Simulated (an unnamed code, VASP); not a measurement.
GaGe: VASP beside the unnamed code

Contents of INCAR:

```
SYSTEM = GaGe
ALGO = Normal
EDIFF = 1E-6
EDIFFG = -0.04
ENCUT = 600
GGA = PE
IBRION = 2
ISIF = 3
ISMEAR = 0
LASPH = .TRUE.
LCHARG = .FALSE.
LREAL = .FALSE.
LWAVE = .FALSE.
NELM = 100
NSW = 90
PREC = Accurate
SIGMA = 0.1
```

The input KPOINTS:

```
k-points
0
G
  6 6 6
  0 0 0
```

The input POSCAR:

```
GaGe
1.0
    1.6322294278      0.9423680995      5.1989529922
   -1.6322294278      0.9423680995      5.1989529922
    0.0000000000     -1.8847361990      5.1989529922
Ga Ge
1 1
Direct
    0.0000000000      0.0000000000      0.0000000000
    0.5000000000      0.5000000000      0.5000000000
```

Input for the unnamed code:

```yaml
crystal:
  lattice:
    - [1.6322294278, 0.9423680995, 5.1989529922]
    - [-1.6322294278, 0.9423680995, 5.1989529922]
    - [0.0, -1.884736199, 5.1989529922]
  atoms:
    - { symbol: Ga, position: [0.0, 0.0, 0.0] }
    - { symbol: Ge, position: [0.5, 0.5, 0.5] }
basis:
  ecutwfc: 420
kpoints:
  mp_grid: { grid: [6, 6, 6] }
hamiltonian:
  xc: pbe
scf:
  occupations: { method: gaussian, width: 0.1 }
  lower_state_search: "off"
output:
  forces: true
  stress: true
  eigenvalues: true
relax:
  adjacent_minimum: "off"
  f_tol: 0.04
  max_steps: 70
  cell: { stress_tol: 0.4 }
```

Alike in both runs: task relaxation of cell and atoms; functional PBE; k mesh 6 × 6 × 6; occupations gaussian, width 0.1 eV; no spin polarisation.

|  | VASP | unnamed code |
| --- | --- | --- |
| version | VASP 6.6.1 | unnamed code |
| potentials or method | VASP PAW PBE potentials, release 64 (Ga_d, Ge_d), cutoff 600 eV | scalar-relativistic, plane waves, PAW |
| valence electrons in the cell | 27 | 27 |

|  | VASP | unnamed code | unnamed code less VASP |
| --- | --- | --- | --- |
| gap on the k mesh at the Fermi level, each at its own relaxed structure (eV) | none | none | - |
| relaxed volume (Å³/atom) | 19.68 | 19.64 | -0.033 |
| relaxed cell length with the largest relative difference (Å) | 5.285 | 5.269 | -0.0162 |

A gap of «none» marks a metal or a gap that the smearing closes.

The k mesh is coarse, so the values compare programs but aren't converged. Noted on VASP's run: the volume moved by over 15 %.

Time and hardware:

|  | VASP | unnamed code |
| --- | --- | --- |
| wall time | not given | 8.2 s |
| run on | 1 core | 1 thread |
| processor | Intel Xeon 8259CL | Arm Neoverse V2 |
| launch command | `mpirun -np 1 vasp_std > vasp.out` | `dft run input.yaml --threads 1 --pin off --max-ram 2560MiB --backend cpu --events-out ev --progress --plain --runs-dir out` |

Each time is that of a single run on a shared host, so it is rough. The unnamed code's time covers its whole relaxation, of 5 steps. The unnamed code was a development build.
